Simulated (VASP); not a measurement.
Write the native input for VASP 6.6.1 that does the following.

```yaml
Task: single point
Functional: PBE
Potentials_or_basis: VASP PAW PBE potentials, release 64 (Zn, O)
Cutoff: 600 eV
k_mesh: 10 × 10 × 10
Occupations: fermi-dirac, width 0.02 eV
Spin: no spin polarisation
Dipole_correction: no
Further_INCAR_settings: ALGO = Normal; EDIFF = 1e-06; NBANDS = 16
```

The structure of ZnO lies in POSCAR:

```
ZnO
1.0
    0.0000000000      2.3446856420      2.1649221133
    2.3446856420      0.0000000000      2.1649221133
    2.3446856420      2.3446856420      0.0000000000
Zn O
1 1
Direct
    0.0000000000      0.0000000000      0.0000000000
    0.2500000000      0.2500000000      0.2500000000
```

This cell differs from its parent crystal: epitaxial xy strain +3.0%.

One way to write it, as run:

INCAR

```
SYSTEM = ZnO
PREC     = Accurate       ! precision mode
ENCUT    = 600            ! plane-wave cutoff, eV
EDIFF    = 1E-6           ! SCF threshold, eV
ISMEAR   = -1             ! smearing method
SIGMA    = 0.02           ! smearing width, eV
LREAL    = .False.        ! projectors in reciprocal space
LASPH    = .True.         ! aspherical terms in the spheres
NELM     = 120            ! most SCF steps
ALGO     = Normal         ! electronic algorithm
ISIF     = 2              ! what is computed and relaxed
LWAVE    = .False.        ! write WAVECAR
LCHARG   = .True.         ! write CHGCAR
GGA      = PE             ! functional
LELF     = .True.         ! ELF
LVHAR    = .True.       
NBANDS   = 16             ! bands
GGA_COMPAT= .False.
```

KPOINTS

```
Automatic mesh
0
Gamma
  10 10 10
  0 0 0
```

Potentials or basis: VASP PAW PBE potentials, release 64 (Zn, O).

Command:

```bash
$ cat potpaw_PBE.64/Zn/POTCAR potpaw_PBE.64/O/POTCAR > POTCAR
$ mpirun -np 1 vasp_std > vasp.out
```

Results of the run:

```
Pressure               : 5.1 GPa
Band gap on the k mesh : 0.56 eV
```

Caveat: the cell differs from its parent crystal (epitaxial xy strain +3.0%); the cell stands under pressure; the structure was generated, so it needn't be the stable form of ZnO; semilocal functionals underestimate gaps, and a narrow one can read as zero.

Run time: 120 s on 1 thread of Intel Xeon 8259CL, on a shared host, peak memory 0.19 GiB.
